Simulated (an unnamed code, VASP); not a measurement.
# One calculation of SnO, two programs

```
Sn O
1.0
     3.35500    0.00000    0.00000
     0.00000    5.67410    0.00000
     0.00000    0.00000    4.22197
Sn O
2 2
Direct
  0.50000 0.76809 0.01314
  0.00000 0.23191 0.51314
  0.50000 0.10875 0.23686
  0.00000 0.89125 0.73686
```

Alike in both runs: task single point; functional PBE; k mesh 8 × 5 × 6; occupations fermi-dirac, width 0.05 eV; no spin polarisation.

```csv
,VASP,unnamed code
version,VASP 6.6.1,unnamed code
potentials or method,"VASP PAW PBE potentials, release 64 (Sn_d, O_h)",unnamed-code PAW
plane-wave cutoff (eV),1340,420
valence electrons in the cell,40,40
```

|  | VASP | unnamed code | unnamed code less VASP |
| --- | --- | --- | --- |
| gap on the k mesh at the Fermi level (eV) | 1.49 | 1.50 | +0.008 |
| least direct gap on the mesh (eV) | 2.08 | 2.09 | +0.010 |
| pressure (GPa) | 0.5 | 0.3 | -0.16 |
| traceless stress, the component that is largest in VASP (GPa) | -0.17 | -0.18 | -0.011 |
| rms of the force components (eV/Å) | 0.032 | 0.054 | +0.0223 |

Atom by atom the forces differ by 0.030 eV/Å (rms over components).

Noted on the unnamed code's run: odd divisions of the mesh miss points on the zone boundary, where band edges often lie, so the gap on the mesh can be too wide.

Time and hardware:

|  | VASP | unnamed code |
| --- | --- | --- |
| wall time | not given | 3.7 s |
| run on | 1 core | 2 threads |
| processor | Intel Xeon Platinum 8259CL (Skylake/Cascade Lake) | Arm Neoverse V2 |
| launch command | `mpirun -np 1 vasp_std > vasp.out` | `dft run input.yaml --threads 2 --pin off --max-ram 5120MiB --backend cpu --events-out ev --progress --plain --runs-dir out` |

Each run was timed once on a shared host, so it is rough. A time includes anything else that the run computed. The unnamed code was a development build. These times show the scale of the cost.
